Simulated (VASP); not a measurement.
Wanted: the native input for a VASP 6.6.1 run.

```
Task                   : single point
Functional             : PBE
Potentials or basis    : VASP PAW PBE potentials, release 64 (Ru_pv, Pt)
Cutoff                 : 500 eV
k mesh                 : 7 × 7 × 4
Occupations            : gaussian, width 0.2 eV
Spin                   : no spin polarisation
Dipole correction      : no
Further INCAR settings : ALGO = Normal; EDIFF = 1e-06; NBANDS = 26
```

The structure of Ru2Pt lies in POSCAR:

```
Ru2Pt
1.0
    2.7343463839     -0.0000000026      0.0000000000
   -1.3671731897      2.3680134325      0.0000000000
    0.0000000000      0.0000000000      6.6934259834
Ru Pt
2 1
Direct
    0.3333333333      0.6666666667      0.3465415834
    0.6666666667      0.3333333333      0.6534584166
    0.0000000000      0.0000000000      0.0000000000
```

The cell was generated, and may not be a known phase.

These files were run (other wordings do the same):

INCAR

```
  PREC = Accurate
  ENCUT = 500
  EDIFF = 1E-6
  ISMEAR = 0
  SIGMA = 0.2
  LREAL = F
  LASPH = T
  NELM = 120
  ALGO = Normal
  ISIF = 2
  LWAVE = F
  LCHARG = F
  GGA = PE
  NBANDS = 26
  GGA_COMPAT = F
```

KPOINTS

```
regular mesh
0
Gamma
  7 7 4
```

Potentials or basis: VASP PAW PBE potentials, release 64 (Ru_pv, Pt).

The run is started by

```sh
$ cat potpaw_PBE.64/Ru_pv/POTCAR potpaw_PBE.64/Pt/POTCAR > POTCAR
$ mpirun -np 1 vasp_std > vasp.out
```

It gave:

The pressure is -0.4 GPa and the largest force is 0.034 eV/Å. The band gap on the k mesh is zero (bands 19 and 20 overlap by 2.38 eV).

Caveat: the k points lie up to 0.38 Å⁻¹ apart, too coarse for converged energies and pressures of a metal; spin-orbit coupling is left out, which moves the levels of the heavy elements.

Run time: 52 s on 1 thread of Intel Xeon 8481C, on a shared host, peak memory 0.17 GiB.
